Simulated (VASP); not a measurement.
The system is CuO.

```
Cu O
1.0
     2.34185   -1.71130    0.00000
     2.34185    1.71130    0.00000
    -0.85003    0.00000    5.05787
Cu O
2 2
Direct
  0.50000 0.00000 0.50000
  0.00000 0.50000 0.00000
  0.41840 0.58160 0.75000
  0.58160 0.41840 0.25000
```

- Program: VASP 6.6.1
- Task: relaxation of cell and atoms
- Functional: BLYP
- Dispersion: D4
- Potentials or basis: VASP PAW PBE potentials, release 64 (Cu, O)
- Cutoff: 600 eV
- k mesh: 10 × 10 × 5
- Occupations: fermi-dirac, width 0.05 eV
- Spin: no spin polarisation

At the start: pressure 4.4 GPa; volume 10.13 Å³/atom.

**Question.** Where does the relaxation end?

**Answer.** Over 35 steps the energy falls by 32.1 meV/atom and the volume is 11.03 Å³/atom (+8.9 %); space group C2/c (No. 15, to 0.1 Å) before and after.

Step by step:
```
step  energy change (eV)  largest force (eV/Å)  pressure (GPa)  volume (Å³)
   1              0.0000                0.1730            4.44        40.54
   2             -0.0151                0.2276           -2.33        42.21
   3             -0.0181                0.2104           -0.45        41.71
   4             -0.0249                0.1587           -0.29        41.80
   5             -0.0351                0.0092            0.36        42.01
   6             -0.0358                0.0493            0.62        42.08
   7             -0.0410                0.0424            0.40        42.25
   8             -0.0548                0.0260           -0.19        42.75
   9             -0.0754                0.0120           -1.36        43.70
  10             -0.0819                0.0522           -3.91        45.41
  11             -0.0844                0.0333           -2.24        44.40
  12             -0.0964                0.0237           -1.20        44.21
  13             -0.1089                0.0033            0.70        43.85
  14             -0.0978                0.1022            4.76        43.02
  15             -0.1107                0.0250            2.00        43.60
  16             -0.1196                0.0813            0.59        43.97
  17             -0.1206                0.1057           -0.19        44.15
  18             -0.1206                0.1034           -0.10        44.13
  19             -0.1221                0.0729           -0.13        44.11
  20             -0.1232                0.0083           -0.08        44.05
  21             -0.1232                0.0165           -0.08        44.06
  22             -0.1238                0.0164            0.10        44.01
  23             -0.1251                0.0203            0.72        43.86
  24             -0.1243                0.0338            1.92        43.56
  25             -0.1253                0.0247            1.16        43.76
  26             -0.1255                0.0263            1.13        43.77
  27             -0.1261                0.0293            0.93        43.82
  28             -0.1270                0.0356            0.60        43.91
  29             -0.1277                0.0474           -0.06        44.09
  30             -0.1277                0.0464            0.06        44.07
  31             -0.1279                0.0398            0.02        44.08
  32             -0.1282                0.0254           -0.09        44.13
  33             -0.1282                0.0065           -0.23        44.21
  34             -0.1283                0.0071           -0.16        44.17
  35             -0.1284                0.0066            0.02        44.13
```

Final structure:
```yaml
crystal:
  lattice:
    - [2.12582, -1.99574, 0.14129]
    - [2.12582, 1.99574, 0.14129]
    - [-0.44980, 0.00000, 5.17143]
  atoms:
    - { symbol: Cu, position: [0.50000, 0.00000, 0.50000] }
    - { symbol: Cu, position: [0.00000, 0.50000, 0.00000] }
    - { symbol: O, position: [0.49371, 0.50629, 0.75000] }
    - { symbol: O, position: [0.50629, 0.49371, 0.25000] }
```

Caveat: the PAW data sets were made with another functional, which shifts forces and pressure a little.
